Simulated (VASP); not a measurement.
# HC16 (a cell with a defect) in VASP: a series of runs

Runs on HC16 (a cell with a defect). Level: PBE. Tasks: single point.

Everything below comes from runs of VASP 6.6.1. Logs are shortened: lines on timing, memory, paths and dates and some standing lists are left out, and cuts for length are marked.

## 1. The cell of the first run

The cell holds a defect, 17 atoms: a = 5.049 Å, b = 5.049 Å, c = 5.049 Å, α = 60.00°, β = 60.00°, γ = 60.00°.

## 2. Single point, PBE

Input file INCAR:

```
SYSTEM = HC16
ALGO = Normal
EDIFF = 1E-6
ENCUT = 520
GGA = PE
GGA_COMPAT = .False.
ISIF = 2
ISMEAR = 0
LASPH = .True.
LCHARG = .False.
LREAL = .False.
LWAVE = .False.
NBANDS = 46
NELECT = 64.0
NELM = 120
PREC = Accurate
SIGMA = 0.05
```

Input file KPOINTS:

```
k-points
0
Gamma
  1 1 1
  0 0 0
```

Input file POSCAR:

```
HC16
1.0
    0.0000000000      3.5700000000      3.5700000000
    3.5700000000      0.0000000000      3.5700000000
    3.5700000000      3.5700000000      0.0000000000
C H
16 1
Direct
   -0.0060394958     -0.0032683473      0.0005621849
    0.1119508403      0.1245858543      0.1301766106
   -0.0073880952     -0.0015141457      0.5018385154
    0.1156530812      0.1253816527      0.6258637255
   -0.0112439776      0.4985100840      0.0065784314
    0.1148219888      0.6229071429      0.1292609244
   -0.0105228291      0.4985508403      0.5031589636
    0.1103558824      0.6228399160      0.6318631653
    0.4775742297     -0.0079098039      0.0339000000
    0.6205768908      0.1245530812      0.1218208683
    0.4898948179     -0.0001810924      0.4914858543
    0.6265836134      0.1350701681      0.5984785714
    0.4883180672      0.4971547619      0.0047194678
    0.6143628852      0.6125161064      0.1413074230
    0.4838140056      0.4983504202      0.5108361345
    0.6159189076      0.6218275910      0.6279127451
    0.5562875350      0.9085684874      0.8167345938
```

Potentials or basis: VASP PAW PBE potentials, release 64 (C, H).

On the command line:

```console
$ cat potpaw_PBE.64/C/POTCAR potpaw_PBE.64/H/POTCAR > POTCAR
$ mpirun -np 1 vasp_gam > vasp.out
```

OUTCAR:

```text
SYSTEM = HC16
   EDIFF = 1E-6
   ENCUT = 520
   GGA = PE
   ISIF = 2
   ISMEAR = 0
   LASPH = .True.
   LREAL = .False.
   NELECT = 64.0
   NELM = 120
   PREC = Accurate

 ion  position               nearest neighbor table
   1  0.994  0.997  0.001-  10 1.54   6 1.54   4 1.54   2 1.55
   2  0.112  0.125  0.130-   9 1.51   3 1.53   5 1.54   1 1.55
   3  0.993  0.998  0.502-  12 1.51   2 1.53   4 1.54   8 1.55
   4  0.116  0.125  0.626-   7 1.54   3 1.54  11 1.54   1 1.54
   5  0.989  0.499  0.007-   6 1.54   2 1.54  14 1.54   8 1.54
   6  0.115  0.623  0.129-   5 1.54  13 1.54   1 1.54   7 1.54
   7  0.989  0.499  0.503-   4 1.54  16 1.54   6 1.54   8 1.54
   8  0.110  0.623  0.632-  15 1.54   7 1.54   5 1.54   3 1.55
   9  0.478  0.992  0.034-  17 1.18  10 1.51   2 1.51  14 1.57  12 1.80
  10  0.621  0.125  0.122-   9 1.51  11 1.52  13 1.54   1 1.54
  11  0.490  1.000  0.491-  10 1.52   4 1.54  16 1.56  12 1.56
  12  0.627  0.135  0.598-  17 1.18  15 1.50   3 1.51  11 1.56   9 1.80
  13  0.488  0.497  0.005-  10 1.54   6 1.54  16 1.55  14 1.56
  14  0.614  0.613  0.141-  15 1.52   5 1.54  13 1.56   9 1.57
  15  0.484  0.498  0.511-  12 1.50  14 1.52  16 1.54   8 1.54
  16  0.616  0.622  0.628-  15 1.54   7 1.54  13 1.55  11 1.56
  17  0.556  0.909  0.817-   9 1.18  12 1.18

  LATTYP: Found a face centered cubic cell.
 ALAT       =     7.1400000000

  Lattice vectors:

 A1 = (   0.0000000000,   3.5700000000,   3.5700000000)
 A2 = (   3.5700000000,   0.0000000000,   3.5700000000)
 A3 = (   3.5700000000,   3.5700000000,   0.0000000000)

Analysis of symmetry for initial positions (statically):
=====================================================================
 Subroutine PRICEL returns:
 Original cell was already a primitive cell.

 Routine SETGRP: Setting up the symmetry group for a
 face centered cubic supercell.

 Subroutine GETGRP returns: Found  1 space group operations
 (whereof  1 operations were pure point group operations)
 out of a pool of 48 trial point group operations.

The static configuration has the point symmetry C_1 .

Analysis of symmetry for dynamics (positions and initial velocities):
=====================================================================
 Subroutine PRICEL returns:
 Original cell was already a primitive cell.

 Routine SETGRP: Setting up the symmetry group for a
 face centered cubic supercell.

 Subroutine GETGRP returns: Found  1 space group operations
 (whereof  1 operations were pure point group operations)
 out of a pool of 48 trial point group operations.

The dynamic configuration has the point symmetry C_1 .

 Subroutine INISYM returns: Found  1 space group operations
 (whereof  1 operations are pure point group operations),
 and found     1 'primitive' translations

----------------------------------------------------------------------------------------

                                     Primitive cell

  volume of cell :      90.9986

  direct lattice vectors                    reciprocal lattice vectors
     0.000000000  3.570000000  3.570000000    -0.140056022  0.140056022  0.140056022
     3.570000000  0.000000000  3.570000000     0.140056022 -0.140056022  0.140056022
     3.570000000  3.570000000  0.000000000     0.140056022  0.140056022 -0.140056022

  length of vectors
     5.048742418  5.048742418  5.048742418     0.242584147  0.242584147  0.242584147

  position of ions in fractional coordinates (direct lattice)
     0.993960504  0.996731653  0.000562185
     0.111950840  0.124585854  0.130176611
     0.992611905  0.998485854  0.501838515
     0.115653081  0.125381653  0.625863725
     0.988756022  0.498510084  0.006578431
     0.114821989  0.622907143  0.129260924
[... 9 lines left out ...]
     0.615918908  0.621827591  0.627912745
     0.556287535  0.908568487  0.816734594

  ion indices of the primitive-cell ions
   primitive index   ion index
                 1           1
                 2           2
                 3           3
                 4           4
                 5           5
                 6           6
[... 9 lines left out ...]
                16          16
                17          17

----------------------------------------------------------------------------------------

 KPOINTS: k-points

Automatic generation of k-mesh.
 Grid dimensions read from file:
 generate k-points for:    1    1    1

 Generating k-lattice:

  Cartesian coordinates                     Fractional coordinates (reciprocal lattice)
    -0.140056022  0.140056022  0.140056022     1.000000000  0.000000000  0.000000000
     0.140056022 -0.140056022  0.140056022     0.000000000  1.000000000  0.000000000
     0.140056022  0.140056022 -0.140056022     0.000000000  0.000000000  1.000000000

  Length of vectors
     0.242584147  0.242584147  0.242584147

  Shift w.r.t. Gamma in fractional coordinates (k-lattice)
     0.000000000  0.000000000  0.000000000

 Subroutine IBZKPT returns following result:
 ===========================================

 Found      1 irreducible k-points:

 Following reciprocal coordinates:
            Coordinates               Weight
  0.000000  0.000000  0.000000      1.000000
   k-points           NKPTS =      1   k-points in BZ     NKDIM =      1   number of bands    NBANDS=     46
   number of dos      NEDOS =    301   number of ions     NIONS =     17
   total plane-waves  NPLWV =  64000
   dimension x,y,z NGX =    40 NGY =   40 NGZ =   40
   dimension x,y,z NGXF=    80 NGYF=   80 NGZF=   80
   ions per type =              16   1
   NGX,Y,Z   is equivalent  to a cutoff of  13.17, 13.17, 13.17 a.u.
   NGXF,Y,Z  is equivalent  to a cutoff of  26.34, 26.34, 26.34 a.u.
 SYSTEM =  HC16
   PREC   = accura    normal or accurate (medium, high low for compatibility)
   ISTART =      0    job   : 0-new  1-cont  2-samecut
   ICHARG =      2    charge: 1-file 2-atom 10-const
   ISPIN  =      1    spin polarized calculation?
   LNONCOLLINEAR =      F non collinear calculations
   LSORBIT =      F    spin-orbit coupling
   LASPH  =      T    aspherical Exc in radial PAW
   ENCUT  =  520.0 eV  38.22 Ry    6.18 a.u.   9.39  9.39  9.39*2*pi/ulx,y,z
   NELM   =    120;   NELMIN=  2; NELMDL= -5     # of ELM steps
   EDIFF  = 0.1E-05   stopping-criterion for ELM
   LREAL  =      F    real-space projection
   EDIFFG = 0.1E-04   stopping-criterion for IOM
   NSW    =      0    number of steps for IOM
   IBRION =     -1    ionic relax: 0-MD 1-quasi-New 2-CG
   NFREE  =      0    steps in history (QN), initial steepest desc. (CG)
   ISIF   =      2    stress and relaxation
   ISYM   =      2    0-nonsym 1-usesym 2-fastsym
   POTIM  = 0.5000    time-step for ionic-motion
   TEBEG  =    0.0;   TEEND  =   0.0 temperature during run
   PSTRESS=    0.0 pullay stress
   NELECT =      64.0000    total number of electrons
   NUPDOWN=      -1.0000    fix difference up-down
   EMIN   =  10.00;   EMAX   =-10.00  energy-range for DOS
   EFERMI =   0.00;   METHOD = LEGACY
   ISMEAR =     0;   SIGMA  =   0.05  broadening in eV -4-tet -1-fermi 0-gaus
   EFERMI_NEDOS =   21; number of points for ismear=-14 and -15
   IALGO  =     38    algorithm
   IMIX   =      4    mixing-type and parameters
     AMIX     =   0.40;   BMIX     =  1.00
     AMIX_MAG =   1.60;   BMIX_MAG =  1.00
  volume/ion in A,a.u.               =       5.35        36.12
  Fermi-wavevector in a.u.,A,eV,Ry     =   1.455872  2.751200 28.838420  2.119564
  Thomas-Fermi vector in A             =   2.572856
   LORBIT       =      0    0 simple, 1 ext, 2 COOP (PROOUT), +10 PAW based schemes
   GGA     = PE    functional components
   LHFCALC =     F    Hartree Fock is set to
   AEXX    =    0.0000 exact exchange contribution
   IVDW    =     0    specifies the selected vdW correction
   LEPSILON=     F    determine dielectric tensor
   LRPA    =     F    only Hartree local field effects (RPA)
 non-spin polarized calculation
 Gauss-broadening in eV      SIGMA  =   0.05
  energy-cutoff  :      520.00
  volume of cell :       91.00
 maximum number of plane-waves:      1223
 NGX is ok and might be reduce to    40

 number of electron      64.0000000 magnetization

 Free energy of the ion-electron system (eV)
  ---------------------------------------------------
  ext. energy  EPLUGINS =         0.00000000
  ---------------------------------------------------
  free energy    TOTEN  =      -129.43449131 eV

  energy without entropy =     -129.43449131  energy(sigma->0) =     -129.43449131

 E-fermi :  10.6148     XC(G=0): -13.0944

 val. band max:       10.2931642596   @ k =   0.0000   0.0000   0.0000
 cond. band min:      12.5553211701   @ k =   0.0000   0.0000   0.0000
 fundamental gap:      2.2621569105
 Fermi energy:        10.6147547218

 k-point     1 :       0.0000    0.0000    0.0000
  band No.  band energies     occupation
      1     -11.7973      2.00000
      2      -6.7873      2.00000
      3      -5.7651      2.00000
      4      -5.6218      2.00000
      5      -5.5882      2.00000
      6      -4.5538      2.00000
[... 36 lines left out ...]
     43      17.9559      0.00000
     44      18.3281      0.00000
 [bands above 44 left out]

------------------------ aborting loop because EDIFF is reached ----------------------------------------

  FORCE on cell =-STRESS in cart. coord.  units (eV):
  Direction    XX          YY          ZZ          XY          YZ          ZX
  --------------------------------------------------------------------------------------
  -------------------------------------------------------------------------------------
  Total       11.0809858     14.0829538     11.3171467      2.7270821     -2.7907279     -2.2352307
  in kB      195.0986827    247.9531866    199.2566769     48.0146915    -49.1352798    -39.3548527
  external PRESSURE =     214.1028488 kB  Pullay stress =       0.0000000 kB

 VOLUME and BASIS-vectors are now :
 -----------------------------------------------------------------------------
  energy-cutoff  :      520.00
  volume of cell :       91.00
      direct lattice vectors                 reciprocal lattice vectors
     0.000000000  3.570000000  3.570000000    -0.140056022  0.140056022  0.140056022
     3.570000000  0.000000000  3.570000000     0.140056022 -0.140056022  0.140056022
     3.570000000  3.570000000  0.000000000     0.140056022  0.140056022 -0.140056022

 POSITION                                       TOTAL-FORCE (eV/Angst)
 -----------------------------------------------------------------------------------
      3.56034      3.55045      7.10677        -0.136817      0.257019      0.092771
      0.90950      0.86439      0.84444         0.507054      0.164770      0.228622
      5.35616      5.33519      7.10822         0.228043     -0.185229      0.510513
      2.68195      2.64721      0.86049        -0.100375      0.075308      0.122991
      1.80317      3.55334      5.30954         0.141548     -0.093903     -0.120986
      2.68524      0.87138      2.63369        -0.099483      0.053424     -0.118398
[... 9 lines left out ...]
      4.46157      4.44048      4.41876         0.313574     -0.260798      0.284589
      6.15933      4.90169      5.22954         0.979581     -0.031130      0.918861
 -----------------------------------------------------------------------------------
    total drift:                                0.000108      0.000176      0.000102

  FREE ENERGIE OF THE ION-ELECTRON SYSTEM (eV)
  ---------------------------------------------------
  free  energy   TOTEN  =      -129.4344913089 eV

  energy  without entropy=     -129.4344913089  energy(sigma->0) =     -129.43449131
```

Run time: 15 s. Hardware: 1 thread of Intel Xeon 8481C, shared host; peak memory 0.22 GiB.

What came out:

```yaml
Free_energy: -129.4345 eV
Largest_force: 2.494 eV/Å
```

Forces in eV/Å, atoms in the order of the input:
```
C   -0.137  0.257  0.093
C    0.507  0.165  0.229
C    0.228 -0.185  0.511
C   -0.100  0.075  0.123
C    0.142 -0.094 -0.121
C   -0.099  0.053 -0.118
C   -0.115 -0.041 -0.095
C    0.095 -0.270 -0.109
C   -2.288 -0.447 -0.886
C    0.246 -0.093 -0.065
C   -0.120 -0.338  1.012
C   -0.942  0.524 -2.196
C    0.288  0.272  0.339
C    1.026  0.356 -0.157
C   -0.023  0.058  0.238
C    0.314 -0.261  0.285
H    0.980 -0.031  0.919
```

Caveat: the k points lie up to 1.52 Å⁻¹ apart, too coarse for converged energies, forces and pressures; the cell carries a net charge on a neutralising background, which shifts energy and pressure; the cell is charged against a uniform background, so pressure and absolute levels hang on convention.

## 3. Single point, PBE

Input file INCAR:

```
ALGO = Normal ; EDIFF = 1E-6
ENCUT = 520 ; GGA = PE
GGA_COMPAT = F ; ISIF = 2
ISMEAR = 0 ; LASPH = T
LCHARG = F ; LREAL = F
LWAVE = F ; NBANDS = 46
NELECT = 64.0 ; NELM = 120
PREC = Accurate ; SIGMA = 0.05
```

Input file KPOINTS:

```
k-points
0
Gamma
  1 1 1
```

Input file POSCAR:

```
HC16
1.0
    0.0000000000      3.5700000000      3.5700000000
    3.5700000000      0.0000000000      3.5700000000
    3.5700000000      3.5700000000      0.0000000000
C H
16 1
Direct
   -0.0037794118     -0.0024528011      0.0057508403
    0.1237474790      0.1253987395      0.1314802521
   -0.0036242297      0.0021233894      0.5046365546
    0.1190460784      0.1244550420      0.6324897759
   -0.0142205882      0.4987707283     -0.0019457983
    0.1020435574      0.6197547619      0.1281035014
   -0.0069921569      0.4971162465      0.5034826331
    0.1177508403      0.6285343137      0.6235060224
    0.5016261905      0.0196844538      0.0094662465
    0.6229651261      0.1355542017      0.1394035014
    0.4926815126      0.0027240896      0.5136994398
    0.6237329132      0.1281035014      0.6338197479
    0.4709609244      0.5026609244     -0.0061598039
    0.6191282913      0.6505773109      0.1418495798
    0.4939176471      0.5026271709      0.5069994398
    0.6184760504      0.6264950980      0.6284780112
    0.4110568627      0.7170591036      1.0611366947
```

Potentials or basis: VASP PAW PBE potentials, release 64 (C, H).

On the command line:

```console
$ cat potpaw_PBE.64/C/POTCAR potpaw_PBE.64/H/POTCAR > POTCAR
$ mpirun -np 1 vasp_gam > vasp.out
```

It took 27 s on 1 thread of Intel Xeon 8481C, shared host; peak memory 0.21 GiB.

It converged, with:

| Property | Result |
| --- | --- |
| Free energy | -129.6649 eV |
| Largest force | 0.029 eV/Å |

Forces on the atoms (eV/Å):
```
C   -0.001  0.006 -0.001
C   -0.007  0.001  0.002
C   -0.002 -0.001  0.000
C    0.001  0.000  0.000
C   -0.014 -0.012 -0.013
C    0.013 -0.007 -0.009
C    0.001  0.000  0.005
C   -0.002 -0.001  0.004
C    0.006 -0.014  0.010
C    0.013  0.013  0.015
C    0.000  0.002 -0.003
C    0.000  0.000 -0.004
C   -0.020  0.005 -0.010
C   -0.007  0.021  0.011
C   -0.002  0.002 -0.014
C   -0.002  0.002  0.015
H    0.022 -0.017 -0.008
```

Levels at points of the mesh, in eV from the Fermi level:
| k point | band 28 | band 29 | band 30 | band 31 | band 32 | band 33 | band 34 | band 35 | band 36 | band 37 |
| --- | --- | --- | --- | --- | --- | --- | --- | --- | --- | --- |
| (0.00, 0.00, 0.00) | -2.82 | -2.79 | -0.36 | -0.27 | -0.26 | 1.64 | 3.48 | 4.02 | 4.19 | 4.43 |

Caveat: the k points lie up to 1.52 Å⁻¹ apart, too coarse for converged energies, forces and pressures; the cell carries a net charge on a neutralising background, which shifts energy and pressure; the cell is charged against a uniform background, so pressure and absolute levels hang on convention.
